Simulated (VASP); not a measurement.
# SnGe2 (P-3m1) in VASP: settings compared

The runs below take SnGe2 through single point, relaxation of cell and atoms, with PBE, r2SCAN.

Program: VASP 6.6.1. These are calculated values, not measurements. Logs are shortened: lines on timing, memory, paths and dates and some standing lists are left out, and cuts for length are marked.

## (1) The cell of the first run

The structure is trigonal, space group P-3m1 (No. 164). Conventional cell: a = 4.307 Å, b = 4.307 Å, c = 10.475 Å, α = 90.00°, β = 90.00°, γ = 120.00°. Ge (site symmetry 3m) has 4 Ge at 2.50 to 2.59 Å within 3.3 Å. Within 3.3 Å of Ge (site symmetry 3m) lie 1 Ge at 2.50 Å and 3 Sn at 2.66 Å. Sn (site symmetry 3m) has 3 Ge at 2.66 Å and 1 Sn at 2.87 Å within 3.5 Å.

## (2) Single point, PBE

File INCAR:

```
ALGO     = Normal         # electronic algorithm
EDIFF    = 1E-6           # SCF threshold, eV
ENCUT    = 520            # plane-wave cutoff, eV
GGA      = PE             # functional
ISIF     = 2              # what is computed and relaxed
ISMEAR   = -1             # smearing method
LASPH    = True           # aspherical terms in the spheres
LCHARG   = True           # write CHGCAR
LELF     = True           # ELF
LREAL    = False          # projectors in reciprocal space
LVHAR    = True         
LWAVE    = False          # write WAVECAR
NBANDS   = 51             # bands
NELM     = 60             # most SCF steps
PREC     = Accurate       # precision mode
SIGMA    = 0.02           # smearing width, eV
```

File KPOINTS:

```
k-points
0
Gamma
  6 6 2
```

File POSCAR:

```
SnGe2
1.0
    4.3071004981      0.0000000000      0.0000000000
   -2.1535502491      3.7300584480      0.0000000000
    0.0000000000      0.0000000000     10.4749041102
Ge Sn
4 2
Direct
    0.6666666667      0.3333333333      0.5349301782
    0.3333333333      0.6666666667      0.2264168747
    0.3333333333      0.6666666667      0.4650698218
    0.6666666667      0.3333333333      0.7735831253
    0.0000000000      0.0000000000      0.8628061787
    0.0000000000      0.0000000000      0.1371938213
```

Potentials or basis: VASP PAW PBE potentials, release 64 (Ge_d, Sn_d).

On the command line:

```sh
$ cat potpaw_PBE.64/Ge_d/POTCAR potpaw_PBE.64/Sn_d/POTCAR > POTCAR
$ mpirun -np 1 vasp_std > vasp.out
```

OUTCAR:

```text
EDIFF = 1E-6
   ENCUT = 520
   GGA = PE
   ISIF = 2
   ISMEAR = -1
   LASPH = True
   LREAL = False
   NELM = 60
   PREC = Accurate

 ion  position               nearest neighbor table
   1  0.667  0.333  0.535-   4 2.50   3 2.59   3 2.59   3 2.59
   2  0.333  0.667  0.226-   3 2.50   6 2.66   6 2.66   6 2.66
   3  0.333  0.667  0.465-   2 2.50   1 2.59   1 2.59   1 2.59
   4  0.667  0.333  0.774-   1 2.50   5 2.66   5 2.66   5 2.66
   5  0.000  0.000  0.863-   4 2.66   4 2.66   4 2.66   6 2.87
   6  0.000  0.000  0.137-   2 2.66   2 2.66   2 2.66   5 2.87

  LATTYP: Found a hexagonal cell.
 ALAT       =     4.3071004981
 C/A-ratio  =     2.4320082884

  Lattice vectors:

 A1 = (   4.3071004981,   0.0000000000,   0.0000000000)
 A2 = (  -2.1535502491,   3.7300584480,   0.0000000000)
 A3 = (   0.0000000000,   0.0000000000,  10.4749041102)

Analysis of symmetry for initial positions (statically):
=====================================================================
 Subroutine PRICEL returns:
 Original cell was already a primitive cell.

 Routine SETGRP: Setting up the symmetry group for a
 hexagonal supercell.

 Subroutine GETGRP returns: Found 12 space group operations
 (whereof 12 operations were pure point group operations)
 out of a pool of 24 trial point group operations.

The static configuration has the point symmetry D_3d.

Analysis of symmetry for dynamics (positions and initial velocities):
=====================================================================
 Subroutine PRICEL returns:
 Original cell was already a primitive cell.

 Routine SETGRP: Setting up the symmetry group for a
 hexagonal supercell.

 Subroutine GETGRP returns: Found 12 space group operations
 (whereof 12 operations were pure point group operations)
 out of a pool of 24 trial point group operations.

The dynamic configuration has the point symmetry D_3d.

 Subroutine INISYM returns: Found 12 space group operations
 (whereof 12 operations are pure point group operations),
 and found     1 'primitive' translations

----------------------------------------------------------------------------------------

                                     Primitive cell

  volume of cell :     168.2871

  direct lattice vectors                    reciprocal lattice vectors
     4.307100498  0.000000000  0.000000000     0.232174754  0.134046157  0.000000000
    -2.153550249  3.730058448  0.000000000     0.000000000  0.268092314  0.000000000
     0.000000000  0.000000000 10.474904110     0.000000000  0.000000000  0.095466268

  length of vectors
     4.307100498  4.307100498 10.474904110     0.268092314  0.268092314  0.095466268

  position of ions in fractional coordinates (direct lattice)
     0.666666667  0.333333333  0.534930178
     0.333333333  0.666666667  0.226416875
     0.333333333  0.666666667  0.465069822
     0.666666667  0.333333333  0.773583125
     0.000000000  0.000000000  0.862806179
     0.000000000  0.000000000  0.137193821

  ion indices of the primitive-cell ions
   primitive index   ion index
                 1           1
                 2           2
                 3           3
                 4           4
                 5           5
                 6           6

----------------------------------------------------------------------------------------

 KPOINTS: k-points

Automatic generation of k-mesh.
 Grid dimensions read from file:
 generate k-points for:    6    6    2

 Generating k-lattice:

  Cartesian coordinates                     Fractional coordinates (reciprocal lattice)
     0.038695792  0.022341026  0.000000000     0.166666667  0.000000000  0.000000000
     0.000000000  0.044682052  0.000000000     0.000000000  0.166666667  0.000000000
     0.000000000  0.000000000  0.047733134     0.000000000  0.000000000  0.500000000

  Length of vectors
     0.044682052  0.044682052  0.047733134

  Shift w.r.t. Gamma in fractional coordinates (k-lattice)
     0.000000000  0.000000000  0.000000000

 Subroutine IBZKPT returns following result:
 ===========================================

 Found     14 irreducible k-points:

 Following reciprocal coordinates:
            Coordinates               Weight
  0.000000  0.000000  0.000000      1.000000
  0.166667  0.000000  0.000000      6.000000
  0.333333  0.000000  0.000000      6.000000
  0.500000 -0.000000  0.000000      3.000000
  0.166667  0.166667  0.000000      6.000000
  0.333333  0.166667  0.000000     12.000000
  0.333333  0.333333  0.000000      2.000000
  0.000000  0.000000  0.500000      1.000000
  0.166667  0.000000  0.500000      6.000000
  0.333333  0.000000  0.500000      6.000000
  0.500000 -0.000000  0.500000      3.000000
  0.166667  0.166667  0.500000      6.000000
  0.333333  0.166667  0.500000     12.000000
  0.333333  0.333333  0.500000      2.000000
   k-points           NKPTS =     14   k-points in BZ     NKDIM =     14   number of bands    NBANDS=     51
   number of dos      NEDOS =    301   number of ions     NIONS =      6
   total plane-waves  NPLWV =  81920
   dimension x,y,z NGX =    32 NGY =   32 NGZ =   80
   dimension x,y,z NGXF=    64 NGYF=   64 NGZF=  160
   ions per type =               4   2
   NGX,Y,Z   is equivalent  to a cutoff of  12.35, 12.35, 12.70 a.u.
   NGXF,Y,Z  is equivalent  to a cutoff of  24.70, 24.70, 25.39 a.u.
 SYSTEM =  unknown system
   PREC   = accura    normal or accurate (medium, high low for compatibility)
   ISTART =      0    job   : 0-new  1-cont  2-samecut
   ICHARG =      2    charge: 1-file 2-atom 10-const
   ISPIN  =      1    spin polarized calculation?
   LNONCOLLINEAR =      F non collinear calculations
   LSORBIT =      F    spin-orbit coupling
   LASPH  =      T    aspherical Exc in radial PAW
   ENCUT  =  520.0 eV  38.22 Ry    6.18 a.u.   8.01  8.01 19.48*2*pi/ulx,y,z
   NELM   =     60;   NELMIN=  2; NELMDL= -5     # of ELM steps
   EDIFF  = 0.1E-05   stopping-criterion for ELM
   LREAL  =      F    real-space projection
   EDIFFG = 0.1E-04   stopping-criterion for IOM
   NSW    =      0    number of steps for IOM
   IBRION =     -1    ionic relax: 0-MD 1-quasi-New 2-CG
   NFREE  =      0    steps in history (QN), initial steepest desc. (CG)
   ISIF   =      2    stress and relaxation
   ISYM   =      2    0-nonsym 1-usesym 2-fastsym
   POTIM  = 0.5000    time-step for ionic-motion
   TEBEG  =    0.0;   TEEND  =   0.0 temperature during run
   PSTRESS=    0.0 pullay stress
   NELECT =      84.0000    total number of electrons
   NUPDOWN=      -1.0000    fix difference up-down
   EMIN   =  10.00;   EMAX   =-10.00  energy-range for DOS
   EFERMI =   0.00;   METHOD = LEGACY
   ISMEAR =    -1;   SIGMA  =   0.02  broadening in eV -4-tet -1-fermi 0-gaus
   EFERMI_NEDOS =   21; number of points for ismear=-14 and -15
   IALGO  =     38    algorithm
   IMIX   =      4    mixing-type and parameters
     AMIX     =   0.40;   BMIX     =  1.00
     AMIX_MAG =   1.60;   BMIX_MAG =  1.00
  volume/ion in A,a.u.               =      28.05       189.28
  Fermi-wavevector in a.u.,A,eV,Ry     =   1.298627  2.454049 22.945294  1.686432
  Thomas-Fermi vector in A             =   2.429943
   LORBIT       =      0    0 simple, 1 ext, 2 COOP (PROOUT), +10 PAW based schemes
   GGA     = PE    functional components
   LHFCALC =     F    Hartree Fock is set to
   AEXX    =    0.0000 exact exchange contribution
   IVDW    =     0    specifies the selected vdW correction
   LEPSILON=     F    determine dielectric tensor
   LRPA    =     F    only Hartree local field effects (RPA)
 non-spin polarized calculation
  energy-cutoff  :      520.00
  volume of cell :      168.29
 maximum number of plane-waves:      4546
   NGX = 17   NGY = 17   NGZ = 39

 number of electron      83.9999970 magnetization

 Free energy of the ion-electron system (eV)
  ---------------------------------------------------
  ext. energy  EPLUGINS =         0.00000000
  ---------------------------------------------------
  free energy    TOTEN  =       -25.47990708 eV

  energy without entropy =      -25.47936093  energy(sigma->0) =      -25.47963400

 E-fermi :   4.5567     XC(G=0):  -9.2348

 val. band max:        4.5202599416   @ k =   0.0000   0.0000   0.0000
 cond. band min:       4.6172207505   @ k =   0.5000  -0.0000   0.5000
 fundamental gap:      0.0969608089
 Fermi energy:         4.5567162512

 k-point     1 :       0.0000    0.0000    0.0000
  band No.  band energies     occupation
      1     -20.1062      2.00000
      2     -20.1062      2.00000
      3     -20.0802      2.00000
      4     -20.0672      2.00000
      5     -20.0672      2.00000
      6     -20.0442      2.00000
[... 43 lines left out ...]
     50       8.0241      0.00000
     51       8.4199      0.00000

 k-point     2 :       0.1667    0.0000    0.0000
  band No.  band energies     occupation
      1     -20.1136      2.00000
      2     -20.1131      2.00000
      3     -20.0858      2.00000
      4     -20.0584      2.00000
      5     -20.0578      2.00000
      6     -20.0346      2.00000
[... 43 lines left out ...]
     50       8.5245      0.00000
     51       8.5686      0.00000

 k-point     3 :       0.3333    0.0000    0.0000
  band No.  band energies     occupation
      1     -20.1228      2.00000
      2     -20.1183      2.00000
      3     -20.0954      2.00000
      4     -20.0548      2.00000
      5     -20.0454      2.00000
      6     -20.0104      2.00000
[... 43 lines left out ...]
     50       9.3133      0.00000
     51       9.6295      0.00000
[... 487 lines left out ...]
 k-point    13 :       0.3333    0.1667    0.5000
  band No.  band energies     occupation
      1     -20.1353      2.00000
      2     -20.1115      2.00000
      3     -20.1007      2.00000
      4     -20.0459      2.00000
      5     -20.0356      2.00000
      6     -20.0091      2.00000
[... 43 lines left out ...]
     50       9.3336      0.00000
     51       9.7313      0.00000

 k-point    14 :       0.3333    0.3333    0.5000
  band No.  band energies     occupation
      1     -20.1426      2.00000
      2     -20.1054      2.00000
      3     -20.1054      2.00000
      4     -20.0349      2.00000
      5     -20.0191      2.00000
      6     -20.0191      2.00000
[... 43 lines left out ...]
     50       9.4835      0.00000
     51       9.9703      0.00000

------------------------ aborting loop because EDIFF is reached ----------------------------------------

  FORCE on cell =-STRESS in cart. coord.  units (eV):
  Direction    XX          YY          ZZ          XY          YZ          ZX
  --------------------------------------------------------------------------------------
  -------------------------------------------------------------------------------------
  Total       -0.0435029     -0.0435029     -0.0696097      0.0000000      0.0000000     -0.0000000
  in kB       -0.4141694     -0.4141694     -0.6627190      0.0000000      0.0000000     -0.0000000
  external PRESSURE =      -0.4970193 kB  Pullay stress =       0.0000000 kB

 VOLUME and BASIS-vectors are now :
 -----------------------------------------------------------------------------
  energy-cutoff  :      520.00
  volume of cell :      168.29
      direct lattice vectors                 reciprocal lattice vectors
     4.307100498  0.000000000  0.000000000     0.232174754  0.134046157  0.000000000
    -2.153550249  3.730058448  0.000000000     0.000000000  0.268092314  0.000000000
     0.000000000  0.000000000 10.474904110     0.000000000  0.000000000  0.095466268

 POSITION                                       TOTAL-FORCE (eV/Angst)
 -----------------------------------------------------------------------------------
      2.15355      1.24335      5.60334         0.000000      0.000000      0.003084
     -0.00000      2.48671      2.37170         0.000000     -0.000000     -0.006229
     -0.00000      2.48671      4.87156         0.000000     -0.000000     -0.003084
      2.15355      1.24335      8.10321        -0.000000      0.000000      0.006229
      0.00000      0.00000      9.03781         0.000000      0.000000      0.003839
      0.00000      0.00000      1.43709        -0.000000      0.000000     -0.003839
 -----------------------------------------------------------------------------------
    total drift:                                0.000000      0.000000      0.000000

  FREE ENERGIE OF THE ION-ELECTRON SYSTEM (eV)
  ---------------------------------------------------
  free  energy   TOTEN  =       -25.4799070776 eV

  energy  without entropy=      -25.4793609252  energy(sigma->0) =      -25.47963400
```

It took 56 s on 1 thread of Intel Xeon 6975P-C (Granite Rapids), shared host; peak memory 0.31 GiB.

What came out:

```
Free energy            : -25.4799 eV
Pressure               : 0.0 GPa
Largest force          : 0.006 eV/Å
Band gap on the k mesh : zero (bands 42 and 43 overlap by 0.29 eV)
```

Forces on the atoms (eV/Å):
```
Ge   0.000  0.000  0.003
Ge   0.000  0.000 -0.006
Ge   0.000  0.000 -0.003
Ge   0.000  0.000  0.006
Sn   0.000  0.000  0.004
Sn   0.000  0.000 -0.004
```

Caveat: semilocal functionals underestimate gaps, and a narrow one can read as zero; spin-orbit coupling is left out, which moves the levels of the heavy elements.

## (3) Single point, r2SCAN

This run uses another cell than the first one, of 26.85 Å³/atom.

File POSCAR:

```
SnGe2
1.0
    4.2399101272      0.0000000000      0.0000000000
   -2.1199550636      3.6718698799      0.0000000000
    0.0000000000      0.0000000000     10.3473336624
Ge Sn
4 2
Direct
    0.6666666667      0.3333333333      0.5352774997
    0.3333333333      0.6666666667      0.2272039028
    0.3333333333      0.6666666667      0.4647225003
    0.6666666667      0.3333333333      0.7727960972
    0.0000000000      0.0000000000      0.8631026977
    0.0000000000      0.0000000000      0.1368973023
```

File INCAR.step1:

```
  ALGO = Normal
  EDIFF = 1E-4
  ENCUT = 520
  GGA = PE
  ISMEAR = -1
  LASPH = True
  LCHARG = False
  LREAL = False
  LWAVE = True
  NBANDS = 51
  NELM = 100
  PREC = Accurate
  SIGMA = 0.02
```

File INCAR.step2:

```
  ALGO = Normal
  EDIFF = 1E-6
  ENCUT = 520
  ISIF = 2
  ISMEAR = -1
  ISTART = 1
  LASPH = True
  LCHARG = True
  LELF = True
  LMIXTAU = True
  LREAL = False
  LVHAR = True
  LWAVE = False
  METAGGA = R2SCAN
  NBANDS = 51
  NELM = 100
  PREC = Accurate
  SIGMA = 0.02
```

KPOINTS is that of step 2.

Potentials or basis: VASP PAW PBE potentials, release 64 (Ge_d, Sn_d).

On the command line:

```sh
$ cat potpaw_PBE.64/Ge_d/POTCAR potpaw_PBE.64/Sn_d/POTCAR > POTCAR
$ cp INCAR.step1 INCAR
$ mpirun -np 1 vasp_std > vasp.out
$ cp INCAR.step2 INCAR
$ mpirun -np 1 vasp_std > vasp.out
```

OUTCAR:

```text
EDIFF = 1E-6
   ENCUT = 520
   ISIF = 2
   ISMEAR = -1
   ISTART = 1
   LASPH = True
   LREAL = False
   METAGGA = R2SCAN
   NELM = 100
   PREC = Accurate

 ion  position               nearest neighbor table
   1  0.667  0.333  0.535-   4 2.46   3 2.55   3 2.55   3 2.55
   2  0.333  0.667  0.227-   3 2.46   6 2.62   6 2.62   6 2.62
   3  0.333  0.667  0.465-   2 2.46   1 2.55   1 2.55   1 2.55
   4  0.667  0.333  0.773-   1 2.46   5 2.62   5 2.62   5 2.62
   5  0.000  0.000  0.863-   4 2.62   4 2.62   4 2.62   6 2.83
   6  0.000  0.000  0.137-   2 2.62   2 2.62   2 2.62   5 2.83

  LATTYP: Found a hexagonal cell.
 ALAT       =     4.2399101272
 C/A-ratio  =     2.4404606117

  Lattice vectors:

 A1 = (   4.2399101272,   0.0000000000,   0.0000000000)
 A2 = (  -2.1199550636,   3.6718698799,   0.0000000000)
 A3 = (   0.0000000000,   0.0000000000,  10.3473336624)

Analysis of symmetry for initial positions (statically):
=====================================================================
 Subroutine PRICEL returns:
 Original cell was already a primitive cell.
[... 170 lines left out ...]
 cond. band min:       5.0704326227   @ k =   0.0000   0.0000   0.0000
 fundamental gap:      0.1703683357
 Fermi energy:         4.9782003261

 k-point     1 :       0.0000    0.0000    0.0000
  band No.  band energies     occupation
      1     -20.5781      2.00000
      2     -20.5781      2.00000
      3     -20.5511      2.00000
      4     -20.5306      2.00000
      5     -20.5305      2.00000
      6     -20.5124      2.00000
[... 745 lines left out ...]
     50      10.2480      0.00000
     51      10.7106      0.00000

------------------------ aborting loop because EDIFF is reached ----------------------------------------

  FORCE on cell =-STRESS in cart. coord.  units (eV):
  Direction    XX          YY          ZZ          XY          YZ          ZX
  --------------------------------------------------------------------------------------
  -------------------------------------------------------------------------------------
  Total       -0.0421859     -0.0421859     -0.0064894      0.0000000      0.0000000     -0.0000000
  in kB       -0.4195712     -0.4195712     -0.0645422      0.0000000      0.0000000     -0.0000000
  external PRESSURE =      -0.3012282 kB  Pullay stress =       0.0000000 kB

 VOLUME and BASIS-vectors are now :
 -----------------------------------------------------------------------------
  energy-cutoff  :      520.00
  volume of cell :      161.09
      direct lattice vectors                 reciprocal lattice vectors
     4.239910127  0.000000000  0.000000000     0.235854056  0.136170403  0.000000000
    -2.119955064  3.671869880  0.000000000     0.000000000  0.272340805  0.000000000
     0.000000000  0.000000000 10.347333662     0.000000000  0.000000000  0.096643254

 POSITION                                       TOTAL-FORCE (eV/Angst)
 -----------------------------------------------------------------------------------
      2.11996      1.22396      5.53869        -0.000000      0.000000     -0.000430
     -0.00000      2.44791      2.35095        -0.000000      0.000000     -0.000844
     -0.00000      2.44791      4.80864         0.000000     -0.000000      0.000430
      2.11996      1.22396      7.99638        -0.000000     -0.000000      0.000844
      0.00000      0.00000      8.93081        -0.000000      0.000000      0.000267
      0.00000      0.00000      1.41652        -0.000000     -0.000000     -0.000267
 -----------------------------------------------------------------------------------
    total drift:                               -0.000000      0.000000      0.000000

  FREE ENERGIE OF THE ION-ELECTRON SYSTEM (eV)
  ---------------------------------------------------
  free  energy   TOTEN  =      -104.6568439806 eV

  energy  without entropy=     -104.6567284248  energy(sigma->0) =     -104.65678620
```

OUTCAR.step1:

```text
EDIFF = 1E-4
   ENCUT = 520
   GGA = PE
   ISMEAR = -1
   LASPH = True
   LREAL = False
[... 979 lines left out ...]
      2.11996      1.22396      7.99638        -0.000000      0.000000      0.039661
      0.00000      0.00000      8.93081        -0.000000     -0.000000      0.049678
      0.00000      0.00000      1.41652        -0.000000      0.000000     -0.049678
 -----------------------------------------------------------------------------------
    total drift:                               -0.000000      0.000000      0.000000

  FREE ENERGIE OF THE ION-ELECTRON SYSTEM (eV)
  ---------------------------------------------------
  free  energy   TOTEN  =       -25.4294496166 eV

  energy  without entropy=      -25.4284835226  energy(sigma->0) =      -25.42896657
```

Run time: 3.2 min. Hardware: 1 thread of Intel Xeon 6975P-C (Granite Rapids), shared host; peak memory 0.34 GiB.

What came out:

```yaml
Free_energy: -104.6568 eV
Pressure: 0.0 GPa
Band_gap_on_the_k_mesh: zero (bands 42 and 43 overlap by 0.43 eV)
```

Caveat: semilocal functionals underestimate gaps, and a narrow one can read as zero; the PAW data sets were made with another functional, which shifts forces and pressure a little; spin-orbit coupling is left out, which moves the levels of the heavy elements.

(Part 1 of 2 ends here.)

The gap in the log of VASP goes by the Fermi energy; the results here count the filled bands.